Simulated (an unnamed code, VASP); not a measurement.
## Cr in VASP and in the unnamed code

```
Cr
1.0
     0.00000    1.79599    1.79599
     1.79599    0.00000    1.79599
     1.79599    1.79599    0.00000
Cr
1
Direct
  0.00000 0.00000 0.00000
```

Alike in both runs: task single point; functional LDA; k mesh 25 × 25 × 25; occupations fermi-dirac, width 0.1 eV; no spin polarisation.

```csv
,VASP,unnamed code
version,VASP 6.6.1,unnamed code
potentials or method,"VASP PAW LDA potentials, release 64 (Cr_pv), cutoff 500 eV","plane waves (420 eV) with PAW, scalar-relativistic"
valence electrons in the cell,12,14
```

VASP gave:

* pressure (GPa): -10.0

Question: Estimate the unnamed code's values.

Answer: Pressure (GPa): -9.9.

LDA's correlation is that of Perdew and Zunger in VASP and of Perdew and Wang (1992) in the unnamed code. VASP's potentials hold 12 valence electrons a cell and the unnamed code's 14, so a difference there can come from the potentials and not from the codes.
